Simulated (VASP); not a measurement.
Wanted: the native input for a VASP 6.6.1 run.

* Task: single point
* Functional: PBE
* Potentials or basis: VASP PAW PBE potentials, release 64 (Ta_pv, Te)
* Cutoff: 500 eV
* k mesh: 8 × 8 × 8
* Occupations: fermi-dirac, width 0.05 eV
* Spin: no spin polarisation
* Dipole correction: no
* Further INCAR settings: ALGO = Normal; EDIFF = 1e-06; NBANDS = 16

The structure of TaTe lies in POSCAR:

```
TaTe
1.0
    3.4200900000      0.0000000000      0.0000000000
    0.0000000000      3.4200900000      0.0000000000
    0.0000000000      0.0000000000      3.4200900000
Ta Te
1 1
Direct
    0.4990370000      0.5021210000      0.5072040000
    0.0175470000     -0.0016700000     -0.0019000000
```

This cell differs from its parent crystal: atoms moved at random.

These files were run (other wordings do the same):

INCAR

```
PREC = Accurate ; ENCUT = 500
EDIFF = 1E-6 ; ISMEAR = -1
SIGMA = 0.05 ; LREAL = False
LASPH = True ; NELM = 120
ALGO = Normal ; ISIF = 2
LWAVE = False ; LCHARG = False
GGA = PE ; NBANDS = 16
GGA_COMPAT = False
```

KPOINTS

```
Automatic mesh
0
Gamma
  8 8 8
```

Potentials or basis: VASP PAW PBE potentials, release 64 (Ta_pv, Te).

Command:

```bash
$ cat potpaw_PBE.64/Ta_pv/POTCAR potpaw_PBE.64/Te/POTCAR > POTCAR
$ mpirun -np 1 vasp_std > vasp.out
```

It gave:

| Item | Value |
| --- | --- |
| Pressure | 0.4 GPa |
| Largest force | 0.301 eV/Å |

Caveat: the cell differs from its parent crystal (atoms moved at random).

Run time: 110 s on 1 thread of Intel Xeon 6975P-C, with other jobs on the host, peak memory 0.29 GiB.
